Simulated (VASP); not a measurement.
Wanted: the native input for a VASP 6.6.1 run.

```yaml
Task: single point
Functional: PBEsol
Potentials_or_basis: VASP PAW PBE potentials, release 64 (Li_sv)
Cutoff: 650 eV
k_mesh: 4 × 6 × 1
Occupations: methfessel-paxton, width 0.3 eV
Spin: no spin polarisation
Dipole_correction: yes
Further_INCAR_settings: ALGO = Normal; EDIFF = 1e-06; NBANDS = 16; NELMDL = -8
```

The structure of Li lies in POSCAR:

```
Li
1.0
    4.9628996544      0.0000000000      0.0000000000
    0.0000000000      3.0391429495      0.0000000000
    0.0000000000      0.0000000000     21.7306629029
Li
5
Direct
    0.0000000000      0.0000000000      0.3681433942
    0.5000000000      0.3333333333      0.4340716971
    0.0000000000      0.6666666667      0.5000000000
    0.5000000000      0.0000000000      0.5659283029
    0.0000000000      0.3333333333      0.6318566058
```

These files were run (other wordings do the same):

INCAR

```
SYSTEM = Li
PREC     = Accurate       ! precision mode
ENCUT    = 650            ! plane-wave cutoff, eV
EDIFF    = 1E-6           ! SCF threshold, eV
ISMEAR   = 1              ! smearing method
SIGMA    = 0.3            ! smearing width, eV
LREAL    = .False.        ! projectors in reciprocal space
LASPH    = .True.         ! aspherical terms in the spheres
NELM     = 120            ! most SCF steps
ALGO     = Normal         ! electronic algorithm
ISIF     = 2              ! what is computed and relaxed
LWAVE    = .False.        ! write WAVECAR
LCHARG   = .False.        ! write CHGCAR
LDIPOL   = .True.       
IDIPOL   = 3            
DIPOL    = 0.5 0.5 0.500
GGA      = PS             ! functional
NBANDS   = 16             ! bands
GGA_COMPAT= .False.      
NELMDL   = -8
```

KPOINTS

```
regular mesh
0
Gamma
  4 6 1
  0 0 0
```

Potentials or basis: VASP PAW PBE potentials, release 64 (Li_sv).

The run is started by

```bash
$ cat potpaw_PBE.64/Li_sv/POTCAR > POTCAR
$ mpirun -np 1 vasp_std > vasp.out
```

Results of the run:

```yaml
Largest_force: 0.105 eV/Å
Band_gap_on_the_k_mesh: zero (an odd number of electrons rules out a gap without spin polarisation)
```

Caveat: the PAW data sets were made with another functional, which shifts forces and pressure a little.

It took 3 min on 1 thread of Intel Xeon 8481C, with other jobs on the host, peak memory 0.49 GiB.
